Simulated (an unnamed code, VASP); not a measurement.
One calculation of Hf, two programs

```xyz
1
Lattice="2.8973 0.0000 0.0000 0.0000 2.8973 0.0000 0.0000 0.0000 2.8973" Properties=species:S:1:pos:R:3 pbc="T T T"
Hf    0.0000    0.0000    0.0000
```

Alike in both runs: task single point; functional LDA; k mesh 13 × 13 × 13; occupations fermi-dirac, width 0.1 eV; no spin polarisation.

|  | VASP | unnamed code |
| --- | --- | --- |
| version | VASP 6.6.1 | unnamed code |
| potentials or method | VASP PAW LDA potentials, release 64 (Hf_pv), cutoff 520 eV | plane waves (420 eV) with PAW, scalar-relativistic |
| valence electrons in the cell | 10 | 26 |

```csv
,VASP,unnamed code,unnamed code less VASP
pressure (GPa),-5.7,-5.7,+0.03
```

LDA's correlation is that of Perdew and Zunger in VASP and of Perdew and Wang (1992) in the unnamed code. VASP's potentials hold 10 valence electrons a cell and the unnamed code's 26, so a difference there can come from the potentials and not from the codes.

Neither program's run includes spin-orbit coupling.
